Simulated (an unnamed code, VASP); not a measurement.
# One calculation of TiCo, two programs

File POSCAR:

```
TiCo
1.0
    3.0058871358      0.0000000000      0.0000000000
    0.0000000000      3.0058871358      0.0000000000
    0.0000000000      0.0000000000      3.0058871358
Co Ti
1 1
Direct
    0.5000000000      0.5000000000      0.5000000000
    0.0000000000      0.0000000000      0.0000000000
```

File INCAR.step1:

```
PREC = Accurate
ENCUT = 760
ISMEAR = -1
SIGMA = 0.05
LREAL = F
LASPH = T
NELM = 200
ISPIN = 2
MAGMOM = 2 1
LMAXMIX = 4
NBANDS = 26
GGA = PE
ALGO = Normal
EDIFF = 1E-5
LWAVE = T
LCHARG = F
GGA_COMPAT = F
```

The input INCAR.step2:

```
PREC = Accurate
ENCUT = 760
EDIFF = 1E-6
ISMEAR = -1
SIGMA = 0.05
LREAL = F
LASPH = T
NELM = 200
ALGO = Normal
ISIF = 2
LWAVE = F
LCHARG = F
ISPIN = 2
MAGMOM = 2 1
LORBIT = 11
LMAXMIX = 4
METAGGA = R2SCAN
LMIXTAU = T
NBANDS = 26
ISTART = 1
GGA_COMPAT = F
```

KPOINTS

```
regular mesh
0
Gamma
  9 9 9
```

File input.yaml:

```yaml
crystal:
  lattice:
    - [3.0058871358, 0.0, 0.0]
    - [0.0, 3.0058871358, 0.0]
    - [0.0, 0.0, 3.0058871358]
  atoms:
    - { symbol: Co, position: [0.5, 0.5, 0.5], spin: 2.0 }
    - { symbol: Ti, position: [0.0, 0.0, 0.0], spin: 1.0 }
hamiltonian:
  xc: r2scan
  pseudopotentials: { kind: paw }
magnetization:
  spin_polarized: true
kpoints:
  mp_grid: { grid: [9, 9, 9] }
scf:
  occupations: { method: fermi_dirac, width: 0.05 }
output:
  forces: true
  stress: true
  eigenvalues: true
```

Alike in both runs: task single point; functional r2SCAN; k mesh 9 × 9 × 9; occupations fermi-dirac, width 0.05 eV; collinear spin.

```csv
,VASP,unnamed code
version,VASP 6.6.1,unnamed code
potentials or method,"VASP PAW PBE potentials, release 64 (Co_sv, Ti_sv)",unnamed-code PAW
plane-wave cutoff (eV),760,500
valence electrons in the cell,29,29
```

|  | VASP | unnamed code | unnamed code less VASP |
| --- | --- | --- | --- |
| gap on the k mesh at the Fermi level (eV) | none | none | - |
| pressure (GPa) | -2.0 | -2.6 | -0.60 |
| net moment per atom (μB) | 0.43 | 0.43 | 0.000 |
| size of the moment on the site where the two differ most (μB) | 0.33 | 0.30 | -0.028 |

VASP's potentials were made for PBE, not for r2SCAN. Site moments also hang on the region over which each program counts them. A gap of «none» marks a metal or a gap that the smearing closes. With one functional, cell and mesh, what is left measures potentials, basis and numerics.

Noted on the unnamed code's run: the magnetic or orbital state may not be the lowest.

How long it took:

|  | VASP | unnamed code |
| --- | --- | --- |
| wall time | not given | 6.1 s |
| run on | 1 core | 2 threads |
| processor | Intel Xeon Platinum 8488C (Sapphire Rapids) | Arm Neoverse V2 |
| launch command | `mpirun -np 1 vasp_std > vasp.out` | `dft run input.yaml --threads 2 --pin off --max-ram 5632MiB --backend cpu --events-out ev --progress --plain --runs-dir out` |

Each time is that of a single run on a shared host, so it is rough. A time includes anything else that the run computed. The unnamed code was a development build. These times show the scale of the cost.
